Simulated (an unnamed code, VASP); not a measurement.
# Two plane-wave programs on Li2O

```xyz
3
Lattice="0.0000 2.2467 2.2467 2.2467 0.0000 2.2467 2.2467 2.2467 0.0000" Properties=species:S:1:pos:R:3 pbc="T T T"
Li    1.1234    1.0532    1.1000
Li    3.3701    3.2999    3.3467
O     0.0000    0.0609    0.0203
```

Change from the starting cell: mode 5 frozen in at -0.070 Å and mode 6 at -0.023 Å (largest displacements).

Alike in both runs: task single point; functional LDA; k mesh 10 × 10 × 10; occupations gaussian, width 0.05 eV; no spin polarisation.

|  | VASP | unnamed code |
| --- | --- | --- |
| version | VASP 6.6.1 | unnamed code |
| potentials or method | VASP PAW LDA potentials, release 64 (Li_sv, O) | scalar-relativistic, plane waves, PAW |
| plane-wave cutoff (eV) | 750 | 520 |
| valence electrons in the cell | 12 | 12 |

|  | VASP | unnamed code | unnamed code less VASP |
| --- | --- | --- | --- |
| gap on the k mesh at the Fermi level (eV) | 4.89 | 4.90 | +0.010 |
| least direct gap on the mesh (eV) | 5.83 | 5.83 | -0.006 |
| pressure (GPa) | 1.0 | 1.3 | +0.32 |
| traceless stress, the component that is largest in VASP (GPa) | 0.77 | 0.76 | -0.009 |
| rms of the force components (eV/Å) | 0.364 | 0.360 | -0.0047 |

LDA's correlation is that of Perdew and Zunger in VASP and of Perdew and Wang (1992) in the unnamed code. Atom by atom the forces differ by 0.005 eV/Å (rms over components).

How long it took:

|  | VASP | unnamed code |
| --- | --- | --- |
| wall time | not given | 12 s |
| run on | 1 core | 1 thread |
| processor | AMD EPYC 9R45 (Zen 5) | Arm Neoverse N1 |
| launch command | `mpirun -np 1 vasp_std > vasp.out` | `dft run input.yaml --threads 1 --pin off --max-ram 2048MiB --backend cpu --events-out ev --progress --plain --runs-dir out` |

Each run was timed once on a shared host, so it is rough. A time includes anything else that the run computed. The unnamed code was a development build.
